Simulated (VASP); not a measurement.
Ga32HO48 (a cell with a defect), 81 atoms in the cell. The cell holds a defect, 81 atoms: a = 10.798 Å, b = 10.798 Å, c = 10.798 Å, α = 55.86°, β = 55.86°, γ = 55.86°. 

- Program: VASP 6.6.1
- Task: single point
- Functional: PBE
- Potentials or basis: VASP PAW PBE potentials, release 64 (Ga_d, O, H)
- Cutoff: 520 eV
- k mesh: 1 × 1 × 1
- Occupations: fermi-dirac, width 0.01 eV
- Spin: collinear spin
- Fixed moment: 1 μB
- Dipole correction: no
- Further INCAR settings: LREAL = Auto; ALGO = Normal; EDIFF = 1e-06; NBANDS = 402

Potentials or basis: VASP PAW PBE potentials, release 64 (Ga_d, O, H).

The run is started by

```console
$ cat potpaw_PBE.64/Ga_d/POTCAR potpaw_PBE.64/O/POTCAR potpaw_PBE.64/H/POTCAR > POTCAR
$ mpirun -np 1 vasp_gam > vasp.out
```

Hardware: 1 × NVIDIA H100 80GB with 1 thread of Intel(R) Xeon(R) Platinum 8481C CPU @ 2.70GHz (Sapphire Rapids), on a shared host.

Problem. Estimate the wall time of this run.

Solution. It took 7.2 min on 1 × NVIDIA H100 80GB with 1 thread of Intel(R) Xeon(R) Platinum 8481C CPU @ 2.70GHz (Sapphire Rapids), on a shared host, peak memory 2 GiB. Counts: scf iterations 19, k points 1.
